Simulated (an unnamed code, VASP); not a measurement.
Hf3N4: VASP beside the unnamed code

```xyz
14
Lattice="0.0000 4.5025 4.5025 4.5025 0.0000 4.5025 4.5025 4.5025 0.0000" Properties=species:S:1:pos:R:3 pbc="T T T"
Hf    3.3769    3.3769    1.1256
Hf    1.1256    1.1256    1.1256
Hf    6.7538    6.7538    6.7538
Hf    3.3769    1.1256    3.3769
Hf    4.5025    4.5025    4.5025
Hf    1.1256    3.3769    3.3769
N     5.6978    5.6978    3.3072
N     5.6978    3.3072    5.6978
N     3.3072    5.6978    5.6978
N     3.3072    3.3072    3.3072
N     7.9491    7.9491    7.9491
N     7.9491    5.5585    5.5585
N     5.5585    5.5585    7.9491
N     5.5585    7.9491    5.5585
```

Alike in both runs: task single point; functional PBEsol; k mesh 4 × 4 × 4; occupations gaussian, width 0.02 eV; no spin polarisation.

```csv
,VASP,unnamed code
version,VASP 6.6.1,unnamed code
potentials or method,"VASP PAW PBE potentials, release 64 (Hf_pv, N), cutoff 600 eV","scalar-relativistic, plane waves, PAW"
valence electrons in the cell,100,196
```

The unnamed code gave:

| Item | Value |
| --- | --- |
| gap on the k mesh at the Fermi level (eV) | 0.77 |
| least direct gap on the mesh (eV) | 0.93 |
| pressure (GPa) | 0.0 |
| rms of the force components (eV/Å) | 0.000 |

Question: Estimate VASP's values.

Answer: gap on the k mesh at the Fermi level (eV): 0.79; least direct gap on the mesh (eV): 0.97; pressure (GPa): -1.7; rms of the force components (eV/Å): 0.028.

VASP's potentials were made for PBE, not for PBEsol, and the unnamed code warns of the same on its side. Atom by atom the forces differ by 0.028 eV/Å (rms over components). The functional is the same, so the differences come from potentials, cutoffs and numerics. VASP's potentials hold 100 valence electrons a cell and the unnamed code's 196, so a difference there can come from the potentials and not from the codes.

Spin-orbit coupling is off throughout.

Run times:

- unnamed code: 4.7 s of wall time on 8 threads of an Arm Neoverse N1, started by `dft run input.yaml --threads 8 --pin off --max-ram 20480MiB --backend cpu --events-out ev --progress --plain --runs-dir out`.

Each run was timed once on a host shared with other jobs, which can slow it. A time includes anything else that the run computed. The unnamed code was a development build.
